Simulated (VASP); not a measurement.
The system is Y2Si3O.

```
Y Si O
1.0
     4.31443    0.00000    0.00000
    -2.15722    3.73641    0.00000
     0.00000    0.00000    6.86315
Y Si O
2 3 1
Direct
  0.66667 0.33333 0.74728
  0.33333 0.66667 0.25272
  0.66667 0.33333 0.35208
  0.33333 0.66667 0.64792
  0.00000 0.00000 0.50000
  0.00000 0.00000 0.00000
```

The cell was generated, and may not be a known phase.

```yaml
Program: VASP 6.6.1
Task: relaxation of cell and atoms
Functional: PBE
Potentials_or_basis: VASP PAW PBE potentials, release 64 (Y_sv, Si, O)
Cutoff: 600 eV
k_mesh: 6 × 6 × 4
Occupations: gaussian, width 0.1 eV
Spin: no spin polarisation
```

At the start: pressure 7.7 GPa; volume 18.44 Å³/atom.

Task: Where does the relaxation end?

Result: Over 13 steps the energy falls by 756.1 meV/atom and the volume is 17.11 Å³/atom (-7.2 %); space group P-3m1 (No. 164, to 0.1 Å) before and after.

The path:
```csv
step,energy change (eV),largest force (eV/Å),pressure (GPa),volume (Å³)
1,0.0000,4.5514,7.70,110.64
2,-1.6218,2.1714,-6.75,125.44
3,-1.6754,1.7762,-8.50,128.29
4,-3.2648,1.4711,-8.87,118.44
5,-4.0427,1.1558,-6.02,109.03
6,-4.3375,0.9259,4.75,97.49
7,-4.3549,0.9353,2.32,99.48
8,-4.4908,0.4617,1.70,100.45
9,-4.5196,0.1904,1.49,101.07
10,-4.5199,0.2247,1.46,101.14
11,-4.5313,0.0498,-1.24,104.05
12,-4.5349,0.0483,-0.39,103.08
13,-4.5364,0.0303,0.11,102.64
```

Final structure:
```
CELL_PARAMETERS angstrom
4.00956 0.00000 0.00000
-2.00478 3.47238 0.00000
0.00000 0.00000 7.37206
ATOMIC_POSITIONS crystal
Y 0.66667 0.33333 0.82514
Y 0.33333 0.66667 0.17486
Si 0.66667 0.33333 0.40836
Si 0.33333 0.66667 0.59164
Si 0.00000 0.00000 0.50000
O 0.00000 0.00000 0.00000
```

Timing: the PBE cell relaxation behind this (6 atoms in its input) took 7.8 min on one MPI rank of Intel Xeon 6975P-C (Granite Rapids). Command: `mpirun -np 1 vasp_std > vasp.out`. The host was shared, so the time is rough.
